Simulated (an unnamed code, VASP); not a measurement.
# One calculation of Al3Cu, two programs

INCAR

```
SYSTEM = Al3Cu
PREC     = Accurate       ! precision mode
ENCUT    = 520            ! plane-wave cutoff, eV
EDIFF    = 1E-6           ! SCF threshold, eV
ISMEAR   = -1             ! smearing method
SIGMA    = 0.1            ! smearing width, eV
LREAL    = .False.        ! projectors in reciprocal space
LASPH    = .True.         ! aspherical terms in the spheres
NELM     = 60             ! most SCF steps
ALGO     = Normal         ! electronic algorithm
ISIF     = 2              ! what is computed and relaxed
LWAVE    = .False.        ! write WAVECAR
LCHARG   = .False.        ! write CHGCAR
NBANDS   = 18             ! bands
```

KPOINTS

```
regular mesh
0
Gamma
  6 6 2
  0 0 0
```

POSCAR

```
Al3Cu
1.0
    2.8344784446     -0.0172887189     -0.0083638935
   -0.0172887189      2.8161079288     -0.0392752414
   -0.0226075541     -0.1062064230      7.4903124023
Al Cu
3 1
Direct
    0.9728900000      0.0030600000      0.4956600000
    0.4538000000      0.4812300000      0.2103600000
    0.4852600000      0.4662400000      0.7828800000
    0.9996200000      0.9721600000      0.9988500000
```

Input for the unnamed code:

```yaml
crystal:
  lattice:
    - [2.83447844462324, -0.017288718854958928, -0.008363893536437256]
    - [-0.017288718854958928, 2.8161079287599753, -0.03927524138487483]
    - [-0.022607554145795072, -0.10620642295430446, 7.490312402313541]
  atoms:
    - { symbol: Al, position: [0.97289, 0.00306, 0.49566] }
    - { symbol: Al, position: [0.4538, 0.48123, 0.21036] }
    - { symbol: Al, position: [0.48526, 0.46624, 0.78288] }
    - { symbol: Cu, position: [0.99962, 0.97216, 0.99885] }
basis:
  ecutwfc: 540.0
  xc_grid: 2
kpoints:
  mp_grid:
    grid: [6, 6, 2]
hamiltonian:
  xc: lda
scf:
  convergence:
    dr2_threshold: 1.0e-09
  occupations:
    method: fermi_dirac
    width: 0.1
output:
  forces: true
  stress: true
```

Alike in both runs: task single point; functional LDA; k mesh 6 × 6 × 2; occupations fermi-dirac, width 0.1 eV; no spin polarisation.

|  | VASP | unnamed code |
| --- | --- | --- |
| version | VASP 6.6.1 | unnamed code |
| potentials or method | VASP PAW LDA potentials, release 64 (Al, Cu), cutoff 520 eV | plane waves, PAW |
| valence electrons in the cell | 20 | 28 |

The unnamed code gave:

* pressure (GPa): -3.8
* traceless stress, the component that is largest in VASP (GPa): 1.08
* rms of the force components (eV/Å): 0.197

Problem. What did VASP give for the same quantities?

Solution. Pressure (GPa): -3.6; traceless stress, the component that is largest in VASP (GPa): 1.08; rms of the force components (eV/Å): 0.205.

LDA's correlation is that of Perdew and Zunger in VASP and of Perdew and Wang (1992) in the unnamed code. Atom by atom the forces differ by 0.010 eV/Å (rms over components). VASP's potentials hold 20 valence electrons a cell and the unnamed code's 28, so a difference there can come from the potentials and not from the codes. The unnamed code's warnings: stress scf threshold loose.

The k mesh is coarse, so the values compare programs but aren't converged.
